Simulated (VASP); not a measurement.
# Li2TiO2 (I4/mmm) in VASP: single point with PBE

Aim: the single point of Li2TiO2 with PBE.

All numbers are computed with VASP 6.6.1; they aren't measurements. Logs are shortened: lines on timing, memory, paths and dates and some standing lists are left out, and cuts for length are marked.

## Step 1: The cell of the first run

The structure is tetragonal, space group I4/mmm (No. 139). The conventional cell has a = 2.863 Å, b = 2.863 Å, c = 9.934 Å, α = 90.00°, β = 90.00°, γ = 90.00°. Within 2.5 Å of Li (site symmetry -4m2) lie 4 O at 1.89 Å and 4 Li at 2.02 Å. Ti (site symmetry 4/mmm) has 8 O at 2.38 Å and 4 Ti at 2.86 Å and 8 Li at 2.87 Å within 3.1 Å. O (site symmetry 4mm) has 4 Li at 1.89 Å and 4 Ti at 2.38 Å and 1 O at 2.49 Å within 2.5 Å.

The cell was generated, and may not be a known phase.

## Step 2: Single point, PBE, collinear spin

INCAR

```
ALGO = Normal
EDIFF = 1E-6
ENCUT = 750
GGA = PE
GGA_COMPAT = False
ISIF = 2
ISMEAR = 0
ISPIN = 2
KPAR = 4
LASPH = True
LCHARG = False
LMAXMIX = 4
LORBIT = 11
LREAL = False
LWAVE = False
MAGMOM = 0 0 0.34 0 0
NBANDS = 27
NELM = 200
PREC = Accurate
SIGMA = 0.1
```

KPOINTS

```
k-points
0
Gamma
  18 18 18
```

POSCAR

```
Li2TiO2
1.0
   -1.4312974814      1.4312974814      4.9671812490
    1.4312974814     -1.4312974814      4.9671812490
    1.4312974814      1.4312974814     -4.9671812490
Li Ti O
2 1 2
Direct
    0.7500000000      0.2500000000      0.5000000000
    0.2500000000      0.7500000000      0.5000000000
    0.0000000000      0.0000000000      0.0000000000
    0.3745591861      0.3745591861      0.0000000000
    0.6254408139      0.6254408139      0.0000000000
```

Potentials or basis: VASP PAW PBE potentials, release 64 (Li_sv, Ti_sv, O).

The run is started by

```bash
> cat potpaw_PBE.64/Li_sv/POTCAR potpaw_PBE.64/Ti_sv/POTCAR potpaw_PBE.64/O/POTCAR > POTCAR
> mpirun -np 4 vasp_std > vasp.out
```

OUTCAR:

```text
EDIFF = 1E-6
   ENCUT = 750
   GGA = PE
   ISIF = 2
   ISMEAR = 0
   ISPIN = 2
   LASPH = True
   LORBIT = 11
   LREAL = False
   NELM = 200
   PREC = Accurate

 ion  position               nearest neighbor table
   1  0.750  0.250  0.500-   4 1.89   5 1.89   4 1.89   5 1.89   2 2.02   2 2.02   2 2.02   2 2.02

   2  0.250  0.750  0.500-   4 1.89   5 1.89   4 1.89   5 1.89   1 2.02   1 2.02   1 2.02   1 2.02

   3  0.000  0.000  0.000-   5 2.38   5 2.38   4 2.38   5 2.38   4 2.38   4 2.38   5 2.38   4 2.38

   4  0.375  0.375  0.000-   1 1.89   2 1.89   2 1.89   1 1.89   3 2.38   3 2.38   3 2.38   3 2.38

   5  0.625  0.625  0.000-   2 1.89   1 1.89   1 1.89   2 1.89   3 2.38   3 2.38   3 2.38   3 2.38

  LATTYP: Found a body centered tetragonal cell.
 ALAT       =     2.8625949628
 C/A-ratio  =     3.4704045201

  Lattice vectors:

 A1 = (  -1.4312974814,   1.4312974814,   4.9671812490)
 A2 = (   1.4312974814,  -1.4312974814,   4.9671812490)
 A3 = (   1.4312974814,   1.4312974814,  -4.9671812490)

Analysis of symmetry for initial positions (statically):
=====================================================================
 Subroutine PRICEL returns:
 Original cell was already a primitive cell.

 Routine SETGRP: Setting up the symmetry group for a
 body centered tetragonal supercell.

 Subroutine GETGRP returns: Found 16 space group operations
 (whereof 16 operations were pure point group operations)
 out of a pool of 16 trial point group operations.

The static configuration has the point symmetry D_4h.

Analysis of symmetry for dynamics (positions and initial velocities):
=====================================================================
 Subroutine PRICEL returns:
 Original cell was already a primitive cell.

 Routine SETGRP: Setting up the symmetry group for a
 body centered tetragonal supercell.

 Subroutine GETGRP returns: Found 16 space group operations
 (whereof 16 operations were pure point group operations)
 out of a pool of 16 trial point group operations.

The dynamic configuration has the point symmetry D_4h.

Analysis of structural, dynamic, and magnetic symmetry:
=====================================================================
 Subroutine PRICEL returns:
 Original cell was already a primitive cell.

 Routine SETGRP: Setting up the symmetry group for a
 body centered tetragonal supercell.

[... 138 lines left out ...]
   IVDW    =     0    specifies the selected vdW correction
   LEPSILON=     F    determine dielectric tensor
   LRPA    =     F    only Hartree local field effects (RPA)
 spin polarized calculation
 Gauss-broadening in eV      SIGMA  =   0.10
  energy-cutoff  :      750.00
  volume of cell :       40.70
 maximum number of plane-waves:      1925
   NGX = 23   NGY = 23   NGZ = 23

 number of electron      29.9999998 magnetization       0.4419914

 Free energy of the ion-electron system (eV)
  ---------------------------------------------------
  ext. energy  EPLUGINS =         0.00000000
  ---------------------------------------------------
  free energy    TOTEN  =       -29.97194580 eV

  energy without entropy =      -29.96577943  energy(sigma->0) =      -29.96886261

 E-fermi :   8.7437     XC(G=0): -11.6974

 val. band max:        8.7400148596   @ k =  -0.2778  -0.2778   0.2778
 cond. band min:       8.7438982687   @ k =  -0.3889   0.3889   0.0000
 fundamental gap:      0.0038834091
 Fermi energy:         8.7436651110

 spin component 1

 k-point     1 :       0.0000    0.0000    0.0000
  band No.  band energies     occupation
      1     -49.2227      1.00000
      2     -38.5424      1.00000
      3     -37.8921      1.00000
      4     -25.6187      1.00000
      5     -25.2398      1.00000
      6     -25.2398      1.00000
[... 709 lines left out ...]
     26      22.9612      0.00000
     27      23.8000      0.00000

 [... further k-points ...]

 spin component 2

 k-point     1 :       0.0000    0.0000    0.0000
  band No.  band energies     occupation
      1     -48.9223      1.00000
      2     -38.5395      1.00000
      3     -37.8897      1.00000
      4     -25.1027      1.00000
      5     -25.0467      1.00000
      6     -25.0467      1.00000
[... 709 lines left out ...]
     26      22.9840      0.00000
     27      23.9461      0.00000

 [... further k-points ...]

------------------------ aborting loop because EDIFF is reached ----------------------------------------

  FORCE on cell =-STRESS in cart. coord.  units (eV):
  Direction    XX          YY          ZZ          XY          YZ          ZX
  --------------------------------------------------------------------------------------
  -------------------------------------------------------------------------------------
  Total        0.0335776      0.0335776      0.0367791      0.0000000     -0.0000000      0.0000000
  in kB        1.3216931      1.3216931      1.4477119      0.0000000     -0.0000000      0.0000000
  external PRESSURE =       1.3636994 kB  Pullay stress =       0.0000000 kB

 VOLUME and BASIS-vectors are now :
 -----------------------------------------------------------------------------
  energy-cutoff  :      750.00
  volume of cell :       40.70
      direct lattice vectors                 reciprocal lattice vectors
    -1.431297481  1.431297481  4.967181249     0.000000000  0.349333389  0.100660712
     1.431297481 -1.431297481  4.967181249     0.349333389  0.000000000  0.100660712
     1.431297481  1.431297481 -4.967181249     0.349333389  0.349333389  0.000000000

 POSITION                                       TOTAL-FORCE (eV/Angst)
 -----------------------------------------------------------------------------------
     -0.00000      1.43130      2.48359         0.000000      0.000000      0.000000
      1.43130     -0.00000      2.48359         0.000000      0.000000     -0.000000
      0.00000      0.00000      0.00000         0.000000      0.000000     -0.000000
      0.00000      0.00000      3.72101         0.000000      0.000000      0.017699
      0.00000      0.00000      6.21336        -0.000000     -0.000000     -0.017699
 -----------------------------------------------------------------------------------
    total drift:                                0.000000     -0.000000     -0.000000

  FREE ENERGIE OF THE ION-ELECTRON SYSTEM (eV)
  ---------------------------------------------------
  free  energy   TOTEN  =       -29.9719457957 eV

  energy  without entropy=      -29.9657794324  energy(sigma->0) =      -29.96886261

 total charge

# of ion       s       p       d       tot
------------------------------------------
    1        2.053   0.125   0.000   2.179
    2        2.053   0.125   0.000   2.179
    3        2.115   6.071   1.974  10.161
    4        1.544   3.484   0.000   5.027
    5        1.544   3.484   0.000   5.027
--------------------------------------------------
tot          9.309  13.289   1.974  24.573

 magnetization (x)

# of ion       s       p       d       tot
------------------------------------------
    1       -0.000   0.002   0.000   0.002
    2       -0.000   0.002   0.000   0.002
    3        0.006   0.003   0.318   0.328
    4        0.001   0.001   0.000   0.001
    5        0.001   0.001   0.000   0.001
--------------------------------------------------
tot          0.007   0.009   0.318   0.334
```

stdout:

```text
POSCAR found type information on POSCAR LiTiO
 POSCAR found :  3 types and       5 ions
 scaLAPACK will be used
 LDA part: xc-table for (Slater+PW92), standard interpolation
 POSCAR, INCAR and KPOINTS ok, starting setup
 FFT: planning ... GRIDC
 FFT: planning ... GRID_SOFT
 FFT: planning ... GRID
 WAVECAR not read
 entering main loop
```

Run time: 26 min. Hardware: 4 MPI ranks of Oxide Virtual Turin-like, shared host; peak memory 1.4 GiB.

Results:

- Free energy: -29.9719 eV
- Pressure: 0.1 GPa
- Largest force: 0.018 eV/Å
- Net moment: 0.44 μB per cell
- Site moments: Li +0.00; Ti +0.33; O +0.00 μB
- Valence electrons inside the program's atomic spheres: Li 2.18; Ti 10.16; O 5.03

Forces in eV/Å, atoms in the order of the input:
```
Li   0.000  0.000  0.000
Li   0.000  0.000  0.000
Ti   0.000  0.000  0.000
O    0.000  0.000  0.018
O    0.000  0.000 -0.018
```

Levels at points of the mesh, in eV from the Fermi level:
Spin up:
```tsv
k point	band 12	band 13	band 14	band 15	band 16	band 17	band 18	band 19
(0.00, 0.00, 0.00)	-4.32	-4.32	-3.99	-1.98	-0.30	1.75	1.84	2.09
(0.50, 0.00, 0.00)	-4.90	-4.80	-4.02	-1.35	0.71	1.16	1.60	1.72
(0.50, 0.50, 0.00)	-6.64	-6.46	-4.88	-0.91	1.66	2.04	2.05	2.67
(0.50, 0.50, 0.50)	-4.90	-4.51	-4.51	-1.96	-1.02	1.75	2.13	2.13
```
Spin down:
```csv
k point,band 13,band 14,band 15,band 16,band 17,band 18
"(0.00, 0.00, 0.00)",-4.32,-3.97,-1.90,0.47,2.02,2.07
"(0.50, 0.00, 0.00)",-4.77,-4.03,-0.89,0.83,1.31,1.95
"(0.50, 0.50, 0.00)",-6.45,-4.84,-0.22,1.97,2.14,2.16
"(0.50, 0.50, 0.50)",-4.50,-4.50,-1.87,-0.28,2.02,2.26
```

Caveat: a moment this small can come from the mesh or the smearing.
